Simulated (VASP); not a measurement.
Sb: single point with r2SCAN

The system is Sb.

```
Sb
1.0
    -2.92329    2.92175    1.55575
     2.92175   -2.92329    1.55575
     2.94246    2.94246   -1.55857
Sb
2
Direct
  0.00014 0.99986 0.00000
  0.74986 0.25014 0.50000
```

```
Program             : VASP 6.6.1
Task                : single point
Functional          : r2SCAN
Potentials or basis : VASP PAW PBE potentials, release 64 (Sb)
Cutoff              : 520 eV
k mesh              : 13 × 13 × 8
Occupations         : fermi-dirac, width 0.1 eV
Spin                : no spin polarisation
```

* Pressure: 6.3 GPa
* Band gap on the k mesh: zero (bands 5 and 6 overlap by 6.39 eV)

Stress tensor (GPa, compression positive):
```
 6.57  0.08 -0.06
 0.08  6.57 -0.06
-0.06 -0.06  5.64
```

Levels at points of the mesh, in eV from the Fermi level:
```
           k point  band 3  band 4  band 5  band 6  band 7  band 8
(0.00, 0.00, 0.00)   -4.15   -4.06    2.17    3.97    4.00    4.99
(0.00, 0.00, 0.50)   -1.56   -1.56   -0.56   -0.56    4.62    4.62
```

It took 23 min on 1 thread of Intel Xeon 8259CL, with other jobs on the host, peak memory 0.36 GiB.

Caveat: the cell stands under pressure; the PAW data sets were made with another functional, which shifts forces and pressure a little; spin-orbit coupling is left out, which moves the levels of the heavy elements.
